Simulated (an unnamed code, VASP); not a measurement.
# Ir: VASP beside the unnamed code

```
CELL_PARAMETERS angstrom
2.72427 0.00000 0.00000
-1.36214 2.35929 0.00000
0.00000 0.00000 4.55154
ATOMIC_POSITIONS crystal
Ir 0.33333 0.66667 0.25000
Ir 0.66667 0.33333 0.75000
```

Change from the starting cell: strain_z_fixed_volume = 0.02.

Alike in both runs: functional PBE; k mesh 11 × 11 × 6; occupations fermi-dirac, width 0.05 eV; no spin polarisation.

```csv
,VASP,unnamed code
version,VASP 6.6.1,unnamed code
potentials or method,"VASP PAW PBE potentials, release 64 (Ir), cutoff 500 eV","all-electron LAPW, scalar-relativistic"
task,single point,band structure
```

The unnamed code gave:

* gap on the k mesh at the Fermi level (eV): none
* pressure (GPa): -1.2
* traceless stress, the component that is largest in VASP (GPa): -6.74

**Question.** What did VASP give for the same quantities?

**Answer.** gap on the k mesh at the Fermi level (eV): none; pressure (GPa): -0.7; traceless stress, the component that is largest in VASP (GPa): -6.72.

A gap of «none» marks a metal or a gap that the smearing closes. The unnamed code ran all-electron here, and VASP with PAW potentials.

Spin-orbit coupling is off throughout.

Time and hardware:

- unnamed code: 20 s of wall time on 1 thread of an Intel Xeon 6975P-C (Granite Rapids), started by `dft run input.yaml --threads 1 --pin off --max-ram 3072MiB --backend cpu --events-out ev --progress --plain --runs-dir out`.

Each run was timed once on a host shared with other jobs, which can slow it. A run may also have computed things that aren't shown. The unnamed code was a development build. These times show the scale of the cost.
